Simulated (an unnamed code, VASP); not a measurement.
**One calculation of Pt, two programs**

```
Pt
1.0
     2.71990    0.00000    0.00000
    -1.35995    2.35550    0.00000
     0.00000    0.00000    9.92333
Pt
4
Direct
  0.33333 0.66667 0.38077
  0.66667 0.33333 0.88077
  0.66667 0.33333 0.61923
  0.33333 0.66667 0.11923
```

Alike in both runs: functional r2SCAN; k mesh 21 × 21 × 6; occupations gaussian, width 0.1 eV; no spin polarisation.

The unnamed code relaxed the structure, and its values are those at the end. VASP's run is a single point on that final structure, the one shown.

|  | VASP | unnamed code |
| --- | --- | --- |
| version | VASP 6.6.1 | unnamed code |
| potentials or method | VASP PAW PBE potentials, release 64 (Pt) | scalar-relativistic, plane waves, PAW |
| plane-wave cutoff (eV) | 520 | 500 |
| valence electrons in the cell | 40 | 72 |

|  | VASP | unnamed code | unnamed code less VASP |
| --- | --- | --- | --- |
| gap on the k mesh at the Fermi level (eV) | none | none | - |
| pressure (GPa) | 0.6 | 0.0 | -0.63 |

VASP's potentials were made for PBE, not for r2SCAN. A gap of «none» marks a metal or a gap that the smearing closes. VASP's potentials hold 40 valence electrons a cell and the unnamed code's 72, so a difference there can come from the potentials and not from the codes.

Neither program's run includes spin-orbit coupling.
